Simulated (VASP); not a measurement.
Input of a VASP 6.6.1 run:

INCAR

```
PREC = Accurate
ENCUT = 400
EDIFF = 1E-6
ISMEAR = 0
SIGMA = 0.05
LREAL = False
LASPH = True
NELM = 120
ALGO = Normal
ISIF = 2
LWAVE = False
LCHARG = False
GGA = PE
NBANDS = 48
GGA_COMPAT = False
```

File KPOINTS:

```
regular mesh
0
Gamma
  2 2 2
```

The input POSCAR:

```
Si
1.0
    0.0000000000      5.4300000000      5.4300000000
    5.4300000000      0.0000000000      5.4300000000
    5.4300000000      5.4300000000      0.0000000000
Si
17
Direct
    0.0361325967     -0.0070740331     -0.0145475138
    0.1270133517      0.1342571823      0.1263192449
   -0.0076495396      0.0109948435      0.4983084715
    0.1270478821      0.1342521179      0.6123502762
   -0.0081300184      0.5061443831      0.0031861878
    0.1264267035      0.6198764273      0.1268244936
   -0.0081279926      0.5061493554      0.4987609576
    0.1035040516      0.6373353591      0.6295642726
    0.5057597606      0.0133621547      0.0042118785
    0.6649865562      0.1167331492      0.1091348066
    0.5057803867      0.0133142726      0.4767269797
    0.6204127072      0.1425567219      0.6185261510
    0.5053660221      0.4843750460      0.0051231123
    0.6200350829      0.6271070902      0.1340153775
    0.4771986188      0.5132967772      0.5047446593
    0.6200363720      0.6270914365      0.6188468692
    0.4269989871      0.8624691529      0.8552584715
```

Potentials or basis: VASP PAW PBE potentials, release 64 (Si).

Command:

```bash
$ cat potpaw_PBE.64/Si/POTCAR > POTCAR
$ mpirun -np 1 vasp_std > vasp.out
```

Q: Estimate the largest force.

A: 0.291 eV/Å.

Q: Estimate the band gap on the k mesh.

A: Zero (bands 34 and 35 overlap by 0.14 eV).

Q: Predict the pressure.

A: 5.0 GPa.

Forces in eV/Å, atoms in the order of the input:
```
Si   0.090 -0.092 -0.095
Si  -0.035 -0.005 -0.003
Si  -0.019  0.019  0.025
Si   0.007  0.035 -0.004
Si  -0.019  0.028  0.025
Si   0.002 -0.002  0.042
Si  -0.029  0.019  0.025
Si  -0.042  0.042  0.047
Si  -0.106 -0.017 -0.028
Si   0.066 -0.063 -0.059
Si   0.013  0.102 -0.023
Si  -0.023  0.023  0.029
Si   0.019 -0.019  0.095
Si  -0.025  0.029  0.022
Si  -0.046  0.047  0.038
Si  -0.030  0.025  0.022
Si   0.174 -0.171 -0.159
```

Caveat: the k points lie up to 0.50 Å⁻¹ apart.

The PBE single point behind this (17 atoms in its input) took 2.1 min of wall time on one MPI rank of Intel Xeon 8481C. The host was shared, so the time is rough.
